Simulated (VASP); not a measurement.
A run of VASP 6.6.1 is set up as follows.

INCAR

```
SYSTEM = PbS
PREC = Accurate
ENCUT = 520
EDIFF = 1E-6
ISMEAR = 1
SIGMA = 0.1
LREAL = .False.
LASPH = .True.
NELM = 60
ALGO = Normal
ISIF = 2
LWAVE = .False.
LCHARG = .False.
GGA = B5
ALDAX = 1.0
AGGAX = 1.0
AGGAC = 1.0
ALDAC = 0.0
NBANDS = 28
```

File KPOINTS:

```
regular mesh
0
Gamma
  6 6 4
  0 0 0
```

The input POSCAR:

```
PbS
1.0
    2.0799500000     -5.9913000000      0.0000000000
    2.0799500000      5.9913000000      0.0000000000
    0.0000000000      0.0000000000      4.2793200000
Pb S
2 2
Direct
    0.8694400000      0.1305600000      0.7500000000
    0.1305600000      0.8694400000      0.2500000000
    0.6452000000      0.3548000000      0.7500000000
    0.3548000000      0.6452000000      0.2500000000
```

Potentials or basis: VASP PAW PBE potentials, release 64 (Pb_d, S).

Command:

```bash
$ cat potpaw_PBE.64/Pb_d/POTCAR potpaw_PBE.64/S/POTCAR > POTCAR
$ mpirun -np 1 vasp_std > vasp.out
```

(1) What does it give for the band gap on the k mesh?

(2) Predict the largest force.

(3) Estimate the pressure.

Results:

(1) 1.31 eV (least direct gap 1.67 eV).

(2) 0.231 eV/Å.

(3) 4.7 GPa.

Caveat: the cell stands under pressure; the PAW data sets were made with another functional, which shifts forces and pressure a little; spin-orbit coupling is left out, which moves the levels of the heavy elements.

The BLYP single point behind this (4 atoms in its input) took 84 s of wall time on one MPI rank of Intel Xeon Platinum 8488C (Sapphire Rapids). The host was shared with other jobs.
